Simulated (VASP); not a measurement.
A run of VASP 6.6.1 is set up as follows.

File INCAR:

```
SYSTEM = LuMnIn
PREC = Accurate
ENCUT = 520
EDIFF = 1E-6
ISMEAR = -1
SIGMA = 0.05
LREAL = .FALSE.
LASPH = .TRUE.
NELM = 150
ALGO = Normal
ISIF = 2
LWAVE = .FALSE.
LCHARG = .FALSE.
ISPIN = 2
MAGMOM = 0 0 4
LORBIT = 11
LMAXMIX = 4
GGA = RP
NBANDS = 36
```

Contents of KPOINTS:

```
Automatic mesh
0
G
  7 7 8
  0 0 0
```

File POSCAR:

```
LuMnIn
1.0
    4.7975047556      0.0000000000      0.0000000000
   -2.3987523778      4.1547609931      0.0000000000
    0.0000000000      0.0000000000      3.4472946441
Lu In Mn
1 1 1
Direct
    0.0000000000      0.0000000000      0.0000000000
    0.6666666667      0.3333333333      0.5000000000
    0.3333333333      0.6666666667      0.5000000000
```

Potentials or basis: VASP PAW PBE potentials, release 64 (Lu, In_d, Mn_pv).

Launch:

```bash
$ cat potpaw_PBE.64/Lu/POTCAR potpaw_PBE.64/In_d/POTCAR potpaw_PBE.64/Mn_pv/POTCAR > POTCAR
$ mpirun -np 1 vasp_std > vasp.out
```

(1) Predict the pressure.

(2) What does it give for the net moment?

(3) What does it give for the site moments?

Results:

(1) 0.1 GPa.

(2) 3.56 μB per cell.

(3) Lu -0.16; In -0.04; Mn +3.73 μB.

Caveat: the PAW data sets were made with another functional, which shifts forces and pressure a little.

Cost: the RPBE single point behind this (3 atoms in its input) took 85 s on one MPI rank of Intel Xeon 6975P-C (Granite Rapids). The host was shared with other jobs.
